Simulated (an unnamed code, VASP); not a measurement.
**Co: VASP beside the unnamed code**

```
Co
1.0
     2.51900    0.00000    0.00000
    -1.25950    2.18152    0.00000
     0.00000    0.00000    4.09100
Co
2
Direct
  0.33333 0.66667 0.25000
  0.66667 0.33333 0.75000
```

Alike in both runs: task relaxation of cell and atoms; functional PBE; k mesh 18 × 18 × 10; occupations gaussian, width 0.1 eV; collinear spin.

|  | VASP | unnamed code |
| --- | --- | --- |
| version | VASP 6.6.1 | unnamed code |
| potentials or method | VASP PAW PBE potentials, release 64 (Co) | scalar-relativistic, plane waves, PAW |
| plane-wave cutoff (eV) | 600 | 420 |
| valence electrons in the cell | 18 | 34 |

```csv
,VASP,unnamed code,unnamed code less VASP
"gap on the k mesh at the Fermi level, each at its own relaxed structure (eV)",none,none,-
net moment per atom (μB),1.59,1.60,+0.007
size of the moment on the site where the two differ most (μB),1.61,1.68,+0.064
relaxed volume (Å³/atom),10.81,10.85,+0.040
relaxed length of the cell vector where the two differ most in proportion (Å),4.027,4.033,+0.0063
```

Site moments also hang on the region over which each program counts them. A gap of «none» marks a metal or a gap that the smearing closes. VASP's potentials hold 18 valence electrons a cell and the unnamed code's 34, so a difference there can come from the potentials and not from the codes.

Cost of the runs:

- unnamed code: 17 s of wall time on 8 threads of an Arm Neoverse V1, started by `dft run input.yaml --threads 8 --pin off --max-ram 20480MiB --backend cpu --events-out ev --progress --plain --runs-dir out`.

Each run was timed once on a shared host, so it is rough. The unnamed code's time covers its whole relaxation, of 7 steps. The unnamed code was a development build.
